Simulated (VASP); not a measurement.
# MoS2 in VASP: single point with PBEsol

Aim: the single point of MoS2 with PBEsol.

All numbers are computed with VASP 6.6.1; they aren't measurements. Logs are shortened: lines on timing, memory, paths and dates and some standing lists are left out, and cuts for length are marked.

## Step 1: The cell of the first run

The cell holds a sheet with vacuum, 3 atoms: a = 3.141 Å, b = 3.141 Å, c = 30.040 Å, α = 90.00°, β = 90.00°, γ = 120.00°.

## Step 2: Single point, PBEsol

INCAR

```
  PREC = Accurate
  ENCUT = 400
  EDIFF = 1E-6
  ISMEAR = 0
  SIGMA = 0.03
  LREAL = F
  LASPH = T
  NELM = 120
  ALGO = Normal
  ISIF = 2
  LWAVE = F
  LCHARG = F
  LDIPOL = T
  IDIPOL = 3
  DIPOL = 0.5 0.5 0.285
  GGA = PS
  NBANDS = 20
  GGA_COMPAT = F
  NELMDL = -8
```

KPOINTS

```
Automatic mesh
0
Gamma
  12 12 1
```

POSCAR

```
MoS2
1.0
    3.1406559494      0.0000000000      0.0000000000
   -1.5703279747      2.7198878368      0.0000000000
    0.0000000000      0.0000000000     30.0399999981
S Mo
2 1
Direct
    0.6666666667      0.3333333333      0.2330742891
    0.6666666667      0.3333333333      0.3368325019
    0.3333333333      0.6666666667      0.2849533955
```

Potentials or basis: VASP PAW PBE potentials, release 64 (S, Mo_sv).

Launch:

```sh
$ cat potpaw_PBE.64/S/POTCAR potpaw_PBE.64/Mo_sv/POTCAR > POTCAR
$ mpirun -np 1 vasp_std > vasp.out
```

OUTCAR:

```text
PREC = Accurate
   ENCUT = 400
   EDIFF = 1E-6
   ISMEAR = 0
   LREAL = F
   LASPH = T
   NELM = 120
   ISIF = 2
   GGA = PS
   NELMDL = -8

 ion  position               nearest neighbor table
   1  0.667  0.333  0.233-   3 2.39   3 2.39   3 2.39
   2  0.667  0.333  0.337-   3 2.39   3 2.39   3 2.39
   3  0.333  0.667  0.285-   1 2.39   2 2.39   1 2.39   2 2.39   1 2.39   2 2.39

  LATTYP: Found a hexagonal cell.
 ALAT       =     3.1406559494
 C/A-ratio  =     9.5648808663

  Lattice vectors:

 A1 = (   3.1406559494,   0.0000000000,   0.0000000000)
 A2 = (  -1.5703279747,   2.7198878368,   0.0000000000)
 A3 = (   0.0000000000,   0.0000000000,  30.0399999981)

Analysis of symmetry for initial positions (statically):
=====================================================================
 Subroutine PRICEL returns:
 Original cell was already a primitive cell.

 Routine SETGRP: Setting up the symmetry group for a
 hexagonal supercell.

 Subroutine GETGRP returns: Found 12 space group operations
 (whereof  6 operations were pure point group operations)
 out of a pool of 24 trial point group operations.

The static configuration has the point symmetry C_3v.
 The point group associated with its full space group is D_3h.

Analysis of symmetry for dynamics (positions and initial velocities):
=====================================================================
 Subroutine PRICEL returns:
 Original cell was already a primitive cell.

 Routine SETGRP: Setting up the symmetry group for a
 hexagonal supercell.

 Subroutine GETGRP returns: Found 12 space group operations
 (whereof  6 operations were pure point group operations)
 out of a pool of 24 trial point group operations.

The dynamic configuration has the point symmetry C_3v.
 The point group associated with its full space group is D_3h.

 Subroutine INISYM returns: Found 12 space group operations
 (whereof  6 operations are pure point group operations),
 and found     1 'primitive' translations

----------------------------------------------------------------------------------------

                                     Primitive cell

  volume of cell :     256.6086

  direct lattice vectors                    reciprocal lattice vectors
     3.140655949  0.000000000  0.000000000     0.318404822  0.183831110  0.000000000
    -1.570327975  2.719887837  0.000000000     0.000000000  0.367662220  0.000000000
     0.000000000  0.000000000 30.039999998     0.000000000  0.000000000  0.033288948

  length of vectors
[... 84 lines left out ...]
   ISIF   =      2    stress and relaxation
   ISYM   =      2    0-nonsym 1-usesym 2-fastsym
   POTIM  = 0.5000    time-step for ionic-motion
   TEBEG  =    0.0;   TEEND  =   0.0 temperature during run
   PSTRESS=    0.0 pullay stress
   NELECT =      26.0000    total number of electrons
   NUPDOWN=      -1.0000    fix difference up-down
   EMIN   =  10.00;   EMAX   =-10.00  energy-range for DOS
   EFERMI =   0.00;   METHOD = LEGACY
   ISMEAR =     0;   SIGMA  =   0.03  broadening in eV -4-tet -1-fermi 0-gaus
   EFERMI_NEDOS =   21; number of points for ismear=-14 and -15
   IALGO  =     38    algorithm
   IMIX   =      4    mixing-type and parameters
     AMIX     =   0.40;   BMIX     =  1.00
     AMIX_MAG =   1.60;   BMIX_MAG =  1.00
  volume/ion in A,a.u.               =      85.54       577.23
  Fermi-wavevector in a.u.,A,eV,Ry     =   0.763207  1.442252  7.925183  0.582484
  Thomas-Fermi vector in A             =   1.862838
   LORBIT       =      0    0 simple, 1 ext, 2 COOP (PROOUT), +10 PAW based schemes
   GGA     = PS    functional components
   LHFCALC =     F    Hartree Fock is set to
   AEXX    =    0.0000 exact exchange contribution
   IVDW    =     0    specifies the selected vdW correction
   LEPSILON=     F    determine dielectric tensor
   LRPA    =     F    only Hartree local field effects (RPA)
 non-spin polarized calculation
 Gauss-broadening in eV      SIGMA  =   0.03
  energy-cutoff  :      400.00
  volume of cell :      256.61
 maximum number of plane-waves:      4686
   NGX = 11   NGY = 11   NGZ = 97

 dipolmoment           0.000000      0.000000     -0.000006 electrons x Angstroem

 number of electron      26.0000005 magnetization

 dipolmoment           0.000000      0.000000      0.000004 electrons x Angstroem

 Free energy of the ion-electron system (eV)
  ---------------------------------------------------
  ext. energy  EPLUGINS =         0.00000000
  ---------------------------------------------------
  free energy    TOTEN  =       -23.42293043 eV

  energy without entropy =      -23.42293043  energy(sigma->0) =      -23.42293043

 E-fermi :  -2.9691     XC(G=0):  -2.6015

 val. band max:       -3.2935173810   @ k =   0.3333   0.3333   0.0000
 cond. band min:      -1.4823364129   @ k =   0.3333   0.3333   0.0000
 fundamental gap:      1.8111809681
 Fermi energy:        -2.9690705654

 k-point     1 :       0.0000    0.0000    0.0000
  band No.  band energies     occupation
      1     -63.9872      2.00000
      2     -38.2026      2.00000
      3     -37.9382      2.00000
      4     -37.9382      2.00000
      5     -17.5146      2.00000
      6     -16.1539      2.00000
[... 426 lines left out ...]
     19       4.3406      0.00000
     20       6.3811      0.00000

------------------------ aborting loop because EDIFF is reached ----------------------------------------

 vacuum level on the upper side and lower side of the slab       (xc-potential included)        -0.007        -0.007

  FORCE on cell =-STRESS in cart. coord.  units (eV):
  Direction    XX          YY          ZZ          XY          YZ          ZX
  --------------------------------------------------------------------------------------
  -------------------------------------------------------------------------------------
  Total       -0.0900098     -0.0900098     -0.1074650      0.0000000      0.0000000      0.0000000
  in kB       -0.5619909     -0.5619909     -0.6709747      0.0000000      0.0000000      0.0000000
  external PRESSURE =      -0.5983189 kB  Pullay stress =       0.0000000 kB

 VOLUME and BASIS-vectors are now :
 -----------------------------------------------------------------------------
  energy-cutoff  :      400.00
  volume of cell :      256.61
      direct lattice vectors                 reciprocal lattice vectors
     3.140655949  0.000000000  0.000000000     0.318404822  0.183831110  0.000000000
    -1.570327975  2.719887837  0.000000000     0.000000000  0.367662220  0.000000000
     0.000000000  0.000000000 30.039999998     0.000000000  0.000000000  0.033288948

 POSITION                                       TOTAL-FORCE (eV/Angst)
 -----------------------------------------------------------------------------------
      1.57033      0.90663      7.00155         0.000000      0.000000     -0.002067
      1.57033      0.90663     10.11845         0.000000      0.000000      0.002067
     -0.00000      1.81326      8.56000        -0.000000     -0.000000      0.000000
 -----------------------------------------------------------------------------------
    total drift:                                0.000001     -0.000000      0.000062

  FREE ENERGIE OF THE ION-ELECTRON SYSTEM (eV)
  ---------------------------------------------------
  free  energy   TOTEN  =       -23.4229304322 eV

  energy  without entropy=      -23.4229304322  energy(sigma->0) =      -23.42293043

 vacuum level on the upper side and lower side of the slab         2.638         2.638
```

stdout:

```text
POSCAR found type information on POSCAR S Mo
 POSCAR found :  2 types and       3 ions
 scaLAPACK will be used
 -----------------------------------------------------------------------------
|                                                                             |
|                                                                             |
|     You enforced a specific xc type in the INCAR file but a different       |
|     I HOPE YOU KNOW WHAT YOU ARE DOING!                                     |
|                                                                             |
 -----------------------------------------------------------------------------

 LDA part: xc-table for (Slater+PW92), standard interpolation
 POSCAR, INCAR and KPOINTS ok, starting setup
 FFT: planning ... GRIDC
 FFT: planning ... GRID_SOFT
 FFT: planning ... GRID
 WAVECAR not read
 entering main loop
```

It took 73 s on 1 thread of Intel Xeon (Emerald Rapids), shared host; peak memory 0.29 GiB.

What came out:

- Free energy: -23.4229 eV
- Band gap on the k mesh: 1.81 eV

Forces in eV/Å, atoms in the order of the input:
```
S    0.000  0.000 -0.002
S    0.000  0.000  0.002
Mo   0.000  0.000  0.000
```

Caveat: the PAW data sets were made with another functional, which shifts forces and pressure a little.
